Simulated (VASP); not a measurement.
A run of VASP 6.6.1 is set up as follows.

Contents of POSCAR:

```
HfS2
1.0
    3.7392048372      0.0000000000      0.0000000000
   -1.8696024186      3.2382463790      0.0000000000
    0.0000000000      0.0000000000      6.0547088951
Hf S
1 2
Direct
    0.0000000000      0.0000000000      0.0000000000
    0.3333333333      0.6666666667      0.2301663116
    0.6666666667      0.3333333333      0.7698336884
```

The input INCAR.step1:

```
  ALGO = Normal
  EDIFF = 1E-5
  ENCUT = 550
  GGA = PE
  GGA_COMPAT = False
  ISMEAR = 0
  LASPH = True
  LCHARG = False
  LMAXMIX = 4
  LREAL = False
  LSORBIT = True
  LWAVE = True
  MAGMOM = 0 0 0 0 0 0 0 0 0
  NBANDS = 35
  NELM = 200
  PREC = Accurate
  SIGMA = 0.01
```

INCAR.step2

```
  ALGO = Normal
  EDIFF = 1E-6
  ENCUT = 550
  GGA_COMPAT = False
  ISIF = 2
  ISMEAR = 0
  ISTART = 1
  LASPH = True
  LCHARG = False
  LMAXMIX = 4
  LMIXTAU = True
  LORBIT = 11
  LORBMOM = True
  LREAL = False
  LSORBIT = True
  LWAVE = False
  MAGMOM = 0 0 0 0 0 0 0 0 0
  METAGGA = R2SCAN
  NBANDS = 35
  NELM = 200
  PREC = Accurate
  SIGMA = 0.01
```

The input KPOINTS:

```
k-points
0
Gamma
  12 12 4
```

Potentials or basis: VASP PAW PBE potentials, release 64 (Hf_pv, S).

Command:

```bash
$ cat potpaw_PBE.64/Hf_pv/POTCAR potpaw_PBE.64/S/POTCAR > POTCAR
$ cp INCAR.step1 INCAR
$ mpirun -np 1 vasp_ncl > vasp.out
$ cp INCAR.step2 INCAR
$ mpirun -np 1 vasp_ncl > vasp.out
```

Predict the pressure.

-3.4 GPa.

Predict the net moment.

0.00 μB per cell.

Predict the largest force.

0.113 eV/Å.

Forces on the atoms (eV/Å):
```
Hf   0.000  0.000  0.000
S    0.000  0.000 -0.113
S    0.000  0.000  0.113
```

Caveat: the cell differs from its parent crystal (strain +3.0%); the cell stands under tension; the PAW data sets were made with another functional, which shifts forces and pressure a little.

Run time: a run of the r2SCAN single point with spin-orbit coupling behind this (3 atoms in its input) took 52 min (wall time) on one MPI rank of Intel Xeon Platinum 8259CL (Skylake/Cascade Lake). The host was shared with other jobs, which can slow a run.
